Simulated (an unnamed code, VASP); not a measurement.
# One calculation of MgGe5N, two programs

```xyz
7
Lattice="6.3449 0.0000 0.0000 0.0000 6.3449 0.0000 0.0000 0.0000 3.8998" Properties=species:S:1:pos:R:3 pbc="T T T"
Mg    0.0000    0.0000    3.2561
Ge    1.2395    3.1725    1.3059
Ge    5.1054    3.1725    1.3059
Ge    3.1725    1.2395    1.3059
Ge    3.1725    5.1054    1.3059
Ge    3.1725    3.1725    3.2559
N     0.0000    0.0000    1.3062
```

Alike in both runs: functional PBE; k mesh 3 × 3 × 3; occupations gaussian, width 0.2 eV; no spin polarisation.

The unnamed code relaxed the structure, and its values are those at the end. VASP's run is a single point on that final structure, the one shown.

```csv
,VASP,unnamed code
version,VASP 6.6.1,unnamed code
potentials or method,"VASP PAW PBE potentials, release 64 (Mg, Ge_d, N)","scalar-relativistic, plane waves, PAW"
plane-wave cutoff (eV),520,420
valence electrons in the cell,77,85
```

The unnamed code gave:

| Quantity | Value |
| --- | --- |
| gap on the k mesh at the Fermi level (eV) | none |
| pressure (GPa) | 0.0 |
| rms of the force components (eV/Å) | 0.004 |

What did VASP give for the same quantities?

gap on the k mesh at the Fermi level (eV): none; pressure (GPa): -0.1; rms of the force components (eV/Å): 0.001.

A gap of «none» marks a metal or a gap that the smearing closes. The functional is the same, so the differences come from potentials, cutoffs and numerics. VASP's potentials hold 77 valence electrons a cell and the unnamed code's 85, so a difference there can come from the potentials and not from the codes.

The k mesh is coarse, so the values compare programs but aren't converged.

How long it took:

- unnamed code: 95 s of wall time on 1 thread of an Arm Neoverse V1, started by `dft run input.yaml --threads 1 --pin off --max-ram 2560MiB --backend cpu --events-out ev --progress --plain --runs-dir out`.

Each run was timed once on a host shared with other jobs, which can slow it. The unnamed code's time covers its whole relaxation, of 15 steps. The unnamed code was a development build. These times show the scale of the cost.
